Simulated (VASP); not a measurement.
# NbP (I4_1md) in VASP: notebook

Runs on NbP. Level: PBEsol. Tasks: single point.

Everything below comes from runs of VASP 6.6.1. Logs are shortened: lines on timing, memory, paths and dates and some standing lists are left out, and cuts for length are marked.

## Step 1: The cell of the first run

Symmetry: I4_1md, No. 109, tetragonal system. The conventional cell has a = 3.320 Å, b = 3.320 Å, c = 11.288 Å, α = 90.00°, β = 90.00°, γ = 90.00°. Nb (site symmetry 2mm) has 6 P at 2.52 Å and 8 Nb at 3.27 to 3.32 Å within 3.4 Å. P (site symmetry 2mm) has 6 Nb at 2.52 Å and 8 P at 3.27 to 3.32 Å within 3.4 Å.

## Step 2: Single point, PBEsol

INCAR

```
PREC = Accurate ; ENCUT = 520
EDIFF = 1E-7 ; ISMEAR = 0
SIGMA = 0.1 ; LREAL = False
LASPH = True ; NELM = 100
ALGO = Normal ; ISIF = 2
LWAVE = False ; LCHARG = False
GGA = PS ; NBANDS = 26
```

KPOINTS

```
regular mesh
0
Gamma
  18 18 18
```

POSCAR

```
NbP
1.0
   -1.6602220300      1.6602220300      5.6441589403
    1.6602220300     -1.6602220300      5.6441589403
    1.6602220300      1.6602220300     -5.6441589403
Nb P
2 2
Direct
    0.7501866173      0.7501866173      0.0000000000
    0.5001866173      1.0001866173      0.5000000000
    0.3324419577      0.3324419577      0.0000000000
    0.0824419577      0.5824419577      0.5000000000
```

Potentials or basis: VASP PAW PBE potentials, release 64 (Nb_sv, P).

Started as:

```sh
$ cat potpaw_PBE.64/Nb_sv/POTCAR potpaw_PBE.64/P/POTCAR > POTCAR
$ mpirun -np 1 vasp_std > vasp.out
```

OUTCAR:

```text
PREC = Accurate
   ENCUT = 520
   EDIFF = 1E-7
   ISMEAR = 0
   LREAL = False
   LASPH = True
   NELM = 100
   ISIF = 2
   GGA = PS

 ion  position               nearest neighbor table
   1  0.750  0.750  0.000-   4 2.52   4 2.52   3 2.52   3 2.52   3 2.52   3 2.52
   2  0.500  0.000  0.500-   3 2.52   3 2.52   4 2.52   4 2.52   4 2.52   4 2.52
   3  0.332  0.332  0.000-   2 2.52   2 2.52   1 2.52   1 2.52   1 2.52   1 2.52
   4  0.082  0.582  0.500-   1 2.52   1 2.52   2 2.52   2 2.52   2 2.52   2 2.52

  LATTYP: Found a body centered tetragonal cell.
 ALAT       =     3.3204440600
 C/A-ratio  =     3.3996410349

  Lattice vectors:

 A1 = (  -1.6602220300,   1.6602220300,   5.6441589403)
 A2 = (   1.6602220300,  -1.6602220300,   5.6441589403)
 A3 = (   1.6602220300,   1.6602220300,  -5.6441589403)

Analysis of symmetry for initial positions (statically):
=====================================================================
 Subroutine PRICEL returns:
 Original cell was already a primitive cell.

 Routine SETGRP: Setting up the symmetry group for a
 body centered tetragonal supercell.

 Subroutine GETGRP returns: Found  8 space group operations
 (whereof  4 operations were pure point group operations)
 out of a pool of 16 trial point group operations.

The static configuration has the point symmetry C_2v.
 The point group associated with its full space group is C_4v.

Analysis of symmetry for dynamics (positions and initial velocities):
=====================================================================
 Subroutine PRICEL returns:
 Original cell was already a primitive cell.

 Routine SETGRP: Setting up the symmetry group for a
 body centered tetragonal supercell.

 Subroutine GETGRP returns: Found  8 space group operations
 (whereof  4 operations were pure point group operations)
 out of a pool of 16 trial point group operations.

The dynamic configuration has the point symmetry C_2v.
 The point group associated with its full space group is C_4v.

 Subroutine INISYM returns: Found  8 space group operations
 (whereof  4 operations are pure point group operations),
 and found     1 'primitive' translations

----------------------------------------------------------------------------------------

                                     Primitive cell

  volume of cell :      62.2288

  direct lattice vectors                    reciprocal lattice vectors
    -1.660222030  1.660222030  5.644158940     0.000000000  0.301164538  0.088587158
     1.660222030 -1.660222030  5.644158940     0.301164538  0.000000000  0.088587158
     1.660222030  1.660222030 -5.644158940     0.301164538  0.301164538  0.000000000

  length of vectors
     6.113035622  6.113035622  6.113035622     0.313923181  0.313923181  0.425910974

  position of ions in fractional coordinates (direct lattice)
     0.750186617  0.750186617  0.000000000
     0.500186617  0.000186617  0.500000000
     0.332441958  0.332441958  0.000000000
     0.082441958  0.582441958  0.500000000

  ion indices of the primitive-cell ions
   primitive index   ion index
                 1           1
                 2           2
                 3           3
                 4           4

----------------------------------------------------------------------------------------

 KPOINTS: regular mesh

Automatic generation of k-mesh.
 Grid dimensions read from file:
 generate k-points for:   18   18   18

 Generating k-lattice:

  Cartesian coordinates                     Fractional coordinates (reciprocal lattice)
     0.000000000  0.016731363  0.004921509     0.055555556  0.000000000 -0.000000000
     0.016731363  0.000000000  0.004921509     0.000000000  0.055555556 -0.000000000
     0.016731363  0.016731363  0.000000000     0.000000000  0.000000000  0.055555556

  Length of vectors
     0.017440177  0.017440177  0.023661721

  Shift w.r.t. Gamma in fractional coordinates (k-lattice)
     0.000000000  0.000000000  0.000000000

 Subroutine IBZKPT returns following result:
 ===========================================

 Found    480 irreducible k-points:

 Following reciprocal coordinates:
            Coordinates               Weight
  0.000000  0.000000  0.000000      1.000000
  0.055556  0.000000 -0.000000      8.000000
  0.111111  0.000000 -0.000000      8.000000
  0.166667  0.000000 -0.000000      8.000000
  0.222222  0.000000 -0.000000      8.000000
  0.277778  0.000000 -0.000000      8.000000
[... 16 lines left out ...]
 -0.277778  0.055556  0.000000     16.000000
 -0.222222  0.055556  0.000000     16.000000
 [... further k-points ...]
   k-points           NKPTS =    480   k-points in BZ     NKDIM =    480   number of bands    NBANDS=     26
   number of dos      NEDOS =    301   number of ions     NIONS =      4
   total plane-waves  NPLWV = 110592
   dimension x,y,z NGX =    48 NGY =   48 NGZ =   48
   dimension x,y,z NGXF=    96 NGYF=   96 NGZF=   96
   ions per type =               2   2
   NGX,Y,Z   is equivalent  to a cutoff of  13.05, 13.05, 13.05 a.u.
   NGXF,Y,Z  is equivalent  to a cutoff of  26.11, 26.11, 26.11 a.u.
 SYSTEM =  unknown system
   PREC   = accura    normal or accurate (medium, high low for compatibility)
   ISTART =      0    job   : 0-new  1-cont  2-samecut
   ICHARG =      2    charge: 1-file 2-atom 10-const
   ISPIN  =      1    spin polarized calculation?
   LNONCOLLINEAR =      F non collinear calculations
   LSORBIT =      F    spin-orbit coupling
   LASPH  =      T    aspherical Exc in radial PAW
   ENCUT  =  520.0 eV  38.22 Ry    6.18 a.u.  11.37 11.37 11.37*2*pi/ulx,y,z
   NELM   =    100;   NELMIN=  2; NELMDL= -5     # of ELM steps
   EDIFF  = 0.1E-06   stopping-criterion for ELM
   LREAL  =      F    real-space projection
   EDIFFG = 0.1E-05   stopping-criterion for IOM
   NSW    =      0    number of steps for IOM
   IBRION =     -1    ionic relax: 0-MD 1-quasi-New 2-CG
   NFREE  =      0    steps in history (QN), initial steepest desc. (CG)
   ISIF   =      2    stress and relaxation
   ISYM   =      2    0-nonsym 1-usesym 2-fastsym
   POTIM  = 0.5000    time-step for ionic-motion
   TEBEG  =    0.0;   TEEND  =   0.0 temperature during run
   PSTRESS=    0.0 pullay stress
   NELECT =      36.0000    total number of electrons
   NUPDOWN=      -1.0000    fix difference up-down
   EMIN   =  10.00;   EMAX   =-10.00  energy-range for DOS
   EFERMI =   0.00;   METHOD = LEGACY
   ISMEAR =     0;   SIGMA  =   0.10  broadening in eV -4-tet -1-fermi 0-gaus
   EFERMI_NEDOS =   21; number of points for ismear=-14 and -15
   IALGO  =     38    algorithm
   IMIX   =      4    mixing-type and parameters
     AMIX     =   0.40;   BMIX     =  1.00
     AMIX_MAG =   1.60;   BMIX_MAG =  1.00
  volume/ion in A,a.u.               =      15.56       104.99
  Fermi-wavevector in a.u.,A,eV,Ry     =   1.364097  2.577769 25.317172  1.860760
  Thomas-Fermi vector in A             =   2.490442
   LORBIT       =      0    0 simple, 1 ext, 2 COOP (PROOUT), +10 PAW based schemes
   GGA     = PS    functional components
   LHFCALC =     F    Hartree Fock is set to
   AEXX    =    0.0000 exact exchange contribution
   IVDW    =     0    specifies the selected vdW correction
   LEPSILON=     F    determine dielectric tensor
   LRPA    =     F    only Hartree local field effects (RPA)
 non-spin polarized calculation
 Gauss-broadening in eV      SIGMA  =   0.10
  energy-cutoff  :      520.00
  volume of cell :       62.23
 maximum number of plane-waves:      1708
 NGX is ok and might be reduce to    48

 number of electron      36.0000001 magnetization

 Free energy of the ion-electron system (eV)
  ---------------------------------------------------
  ext. energy  EPLUGINS =         0.00000000
  ---------------------------------------------------
  free energy    TOTEN  =       -37.84125987 eV

  energy without entropy =      -37.83916611  energy(sigma->0) =      -37.84021299

 E-fermi :  10.9191     XC(G=0): -12.2685

 val. band max:       10.9157228993   @ k =  -0.0556   0.5000   0.0556
 cond. band min:      10.9295924740   @ k =  -0.2222   0.2778   0.2222
 fundamental gap:      0.0138695747
 Fermi energy:        10.9190685904

 k-point     1 :       0.0000    0.0000    0.0000
  band No.  band energies     occupation
      1     -43.8192      2.00000
      2     -43.7734      2.00000
      3     -20.1636      2.00000
      4     -19.9254      2.00000
      5     -19.9254      2.00000
      6     -19.7699      2.00000
[... 18 lines left out ...]
     25      15.1401      0.00000
     26      15.1401      0.00000

 k-point     2 :       0.0556    0.0000   -0.0000
  band No.  band energies     occupation
      1     -43.8183      2.00000
      2     -43.7731      2.00000
      3     -20.1603      2.00000
      4     -19.9349      2.00000
      5     -19.9246      2.00000
      6     -19.7795      2.00000
[... 18 lines left out ...]
     25      15.1205      0.00000
     26      15.3051      0.00000

 k-point     3 :       0.1111    0.0000   -0.0000
  band No.  band energies     occupation
      1     -43.8158      2.00000
      2     -43.7722      2.00000
      3     -20.1509      2.00000
      4     -19.9619      2.00000
      5     -19.9225      2.00000
      6     -19.8058      2.00000
[... 18 lines left out ...]
     25      15.2631      0.00000
     26      15.7278      0.00000

 k-point     4 :       0.1667    0.0000   -0.0000
  band No.  band energies     occupation
      1     -43.8119      2.00000
      2     -43.7708      2.00000
      3     -20.1380      2.00000
      4     -20.0012      2.00000
      5     -19.9192      2.00000
      6     -19.8440      2.00000
[... 18 lines left out ...]
     25      15.5613      0.00000
     26      16.2744      0.00000

 k-point     5 :       0.2222    0.0000   -0.0000
  band No.  band energies     occupation
      1     -43.8070      2.00000
      2     -43.7692      2.00000
      3     -20.1293      2.00000
      4     -20.0417      2.00000
      5     -19.9152      2.00000
      6     -19.8884      2.00000
[... 18 lines left out ...]
     25      15.8320      0.00000
     26      16.8203      0.00000

 k-point     6 :       0.2778    0.0000   -0.0000
  band No.  band energies     occupation
      1     -43.8016      2.00000
      2     -43.7677      2.00000
      3     -20.1459      2.00000
      4     -20.0595      2.00000
      5     -19.9314      2.00000
      6     -19.9108      2.00000
[... 427 lines left out ...]
 k-point    21 :      -0.3889    0.0556    0.0000
  band No.  band energies     occupation
      1     -43.7915      2.00000
      2     -43.7648      2.00000
      3     -20.2214      2.00000
      4     -20.0636      2.00000
      5     -19.9747      2.00000
      6     -19.9119      2.00000
[... 18 lines left out ...]
     25      15.6312      0.00000
     26      17.5623      0.00000

 k-point    22 :      -0.3333    0.0556    0.0000
  band No.  band energies     occupation
      1     -43.7961      2.00000
      2     -43.7655      2.00000
      3     -20.1841      2.00000
      4     -20.0581      2.00000
      5     -19.9651      2.00000
      6     -19.9152      2.00000
[... 18 lines left out ...]
     25      15.8616      0.00000
     26      17.4715      0.00000

 k-point    23 :      -0.2778    0.0556    0.0000
  band No.  band energies     occupation
      1     -43.8014      2.00000
      2     -43.7667      2.00000
      3     -20.1459      2.00000
      4     -20.0597      2.00000
      5     -19.9325      2.00000
      6     -19.9192      2.00000
[... 18 lines left out ...]
     25      16.0160      0.00000
     26      17.1666      0.00000

 k-point    24 :      -0.2222    0.0556    0.0000
  band No.  band energies     occupation
      1     -43.8067      2.00000
      2     -43.7683      2.00000
      3     -20.1308      2.00000
      4     -20.0406      2.00000
      5     -19.9239      2.00000
      6     -19.8884      2.00000
[... 18 lines left out ...]
     25      15.9219      0.00000
     26      16.7082      0.00000

 [... further k-points ...]

------------------------ aborting loop because EDIFF is reached ----------------------------------------

  FORCE on cell =-STRESS in cart. coord.  units (eV):
  Direction    XX          YY          ZZ          XY          YZ          ZX
  --------------------------------------------------------------------------------------
  -------------------------------------------------------------------------------------
  Total       -0.0925247     -0.0925247     -0.0878383      0.0000000      0.0000000      0.0000000
  in kB       -2.3821913     -2.3821913     -2.2615325      0.0000000      0.0000000      0.0000000
  external PRESSURE =      -2.3419717 kB  Pullay stress =       0.0000000 kB

 VOLUME and BASIS-vectors are now :
 -----------------------------------------------------------------------------
  energy-cutoff  :      520.00
  volume of cell :       62.23
      direct lattice vectors                 reciprocal lattice vectors
    -1.660222030  1.660222030  5.644158940     0.000000000  0.301164538  0.088587158
     1.660222030 -1.660222030  5.644158940     0.301164538  0.000000000  0.088587158
     1.660222030  1.660222030 -5.644158940     0.301164538  0.301164538  0.000000000

 POSITION                                       TOTAL-FORCE (eV/Angst)
 -----------------------------------------------------------------------------------
      0.00000      0.00000      8.46835        -0.000000      0.000000     -0.000850
      0.00000      1.66022      0.00211         0.000000     -0.000000     -0.000850
      0.00000      0.00000      3.75271        -0.000000      0.000000      0.000850
      1.66022      0.00000      0.93063         0.000000     -0.000000      0.000850
 -----------------------------------------------------------------------------------
    total drift:                                0.000000      0.000000     -0.000093

  FREE ENERGIE OF THE ION-ELECTRON SYSTEM (eV)
  ---------------------------------------------------
  free  energy   TOTEN  =       -37.8412598658 eV

  energy  without entropy=      -37.8391661117  energy(sigma->0) =      -37.84021299
```

It took 31 min on 1 thread of Intel Xeon Platinum 8275CL at 3.00GHz (Skylake/Cascade Lake), shared host; peak memory 0.81 GiB.

Results:

```yaml
Free_energy: -37.8413 eV
Pressure: -0.2 GPa
Band_gap_on_the_k_mesh: zero (bands 18 and 19 overlap by 0.09 eV)
```

Caveat: the PAW data sets were made with another functional, which shifts forces and pressure a little.

(Part 1 of 2 ends here.)
